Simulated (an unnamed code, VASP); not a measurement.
# Two plane-wave programs on Ge

```
Ge
1.0
     5.17010    2.98496    2.18703
    -5.17010    2.98496    2.18703
     0.00000   -5.96992    2.18703
Ge
8
Direct
  0.71602 0.71602 0.71602
  0.28398 0.28398 0.28398
  0.03029 0.72620 0.53379
  0.53379 0.03029 0.72620
  0.72620 0.53379 0.03029
  0.96971 0.27380 0.46621
  0.46621 0.96971 0.27380
  0.27380 0.46621 0.96971
```

Alike in both runs: task single point; functional PBEsol; k mesh 9 × 9 × 9; occupations gaussian, width 0.15 eV; no spin polarisation.

|  | VASP | unnamed code |
| --- | --- | --- |
| version | VASP 6.6.1 | unnamed code |
| potentials or method | VASP PAW PBE potentials, release 64 (Ge_d) | scalar-relativistic, plane waves, PAW |
| plane-wave cutoff (eV) | 520 | 420 |
| valence electrons in the cell | 112 | 112 |

|  | VASP | unnamed code | unnamed code less VASP |
| --- | --- | --- | --- |
| gap on the k mesh at the Fermi level (eV) | none | none | - |
| pressure (GPa) | -9.0 | -8.9 | +0.12 |
| traceless stress, the component that is largest in VASP (GPa) | -2.70 | -2.70 | -0.003 |
| rms of the force components (eV/Å) | 0.260 | 0.260 | -0.0002 |

VASP's potentials were made for PBE, not for PBEsol, and the unnamed code warns of the same on its side. Atom by atom the forces differ by 0.001 eV/Å (rms over components). A gap of «none» marks a metal or a gap that the smearing closes.

Time and hardware:

- unnamed code: 24 s of wall time on 4 threads of an Arm Neoverse V2, started by `dft run input.yaml --threads 4 --pin off --max-ram 8192MiB --backend cpu --events-out ev --progress --plain --runs-dir out`.

Each time is that of a single run on a host shared with other jobs, which can slow it. A run may also have computed things that aren't shown. The unnamed code was a development build.
